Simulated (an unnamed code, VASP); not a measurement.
## One calculation of Sn5GeSe6, two programs

```xyz
12
Lattice="4.2453 0.0000 0.0000 0.0000 4.2453 0.0000 0.0000 0.0000 17.9996" Properties=species:S:1:pos:R:3 pbc="T T T"
Sn    0.0000    0.0000   14.9663
Sn    2.1227    2.1227    0.0000
Sn    0.0000    0.0000    3.0333
Sn    2.1227    2.1227    6.0759
Sn    2.1227    2.1227   11.9237
Ge    0.0000    0.0000    8.9998
Se    0.0000    0.0000    0.0000
Se    2.1227    2.1227    3.0129
Se    0.0000    0.0000    6.1432
Se    2.1227    2.1227    8.9998
Se    0.0000    0.0000   11.8564
Se    2.1227    2.1227   14.9867
```

Alike in both runs: functional PBE; k mesh 8 × 8 × 2; occupations gaussian, width 0.02 eV; no spin polarisation.

The unnamed code relaxed the structure, and its values are those at the end. VASP's run is a single point on that final structure, the one shown.

|  | VASP | unnamed code |
| --- | --- | --- |
| version | VASP 6.6.1 | unnamed code |
| potentials or method | VASP PAW PBE potentials, release 64 (Sn_d, Ge_d, Se) | scalar-relativistic, plane waves, PAW |
| plane-wave cutoff (eV) | 500 | 420 |
| valence electrons in the cell | 120 | 180 |

```csv
,VASP,unnamed code,unnamed code less VASP
gap on the k mesh at the Fermi level (eV),0.27,0.27,-0.001
least direct gap on the mesh (eV),0.27,0.27,-0.001
pressure (GPa),0.0,0.0,+0.02
```

VASP's potentials hold 120 valence electrons a cell and the unnamed code's 180, so a difference there can come from the potentials and not from the codes.

Time and hardware:

- unnamed code: 10 min of wall time on 1 thread of an Intel Xeon at 2.5 GHz (Skylake/Cascade Lake), started by `dft run input.yaml --threads 1 --pin off --max-ram 2560MiB --backend cpu --events-out ev --progress --plain --runs-dir out`.

Each time is that of a single run on a shared host, so it is rough. The unnamed code's time covers its whole relaxation, of 5 steps. The unnamed code was a development build. These times show the scale of the cost.
